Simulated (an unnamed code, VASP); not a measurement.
## TaTeS in VASP and in the unnamed code

```xyz
3
Lattice="3.7299 0.0000 0.0000 -1.8650 3.2302 0.0000 0.0000 0.0000 32.0000" Properties=species:S:1:pos:R:3 pbc="T T T"
Ta    0.0000    0.0000   16.1892
S     0.0000    2.1535   17.5109
Te    0.0000    2.1535   14.2999
```

Change from the starting cell: biaxial strain +0.070, atoms relaxed.

Alike in both runs: functional PBE; dispersion D3(BJ); k mesh 15 × 15 × 1; occupations gaussian, width 0.1 eV; no spin polarisation.

The unnamed code relaxed the structure, and its values are those at the end. VASP's run is a single point on that final structure, the one shown.

|  | VASP | unnamed code |
| --- | --- | --- |
| version | VASP 6.6.1 | unnamed code |
| potentials or method | VASP PAW PBE potentials, release 64 (Ta_pv, S, Te) | scalar-relativistic, plane waves, PAW |
| plane-wave cutoff (eV) | 400 | 420 |
| valence electrons in the cell | 23 | 35 |

```csv
,VASP,unnamed code,unnamed code less VASP
gap on the k mesh at the Fermi level (eV),none,none,-
rms of the force components (eV/Å),0.006,0.000,-0.0059
"work function, face that differs most (eV)",5.08,5.07,-0.013
```

A gap of «none» marks a metal or a gap that the smearing closes. VASP's potentials hold 23 valence electrons a cell and the unnamed code's 35, so a difference there can come from the potentials and not from the codes. The unnamed code's warnings: stress scf threshold loose.

Spin-orbit coupling is off throughout.
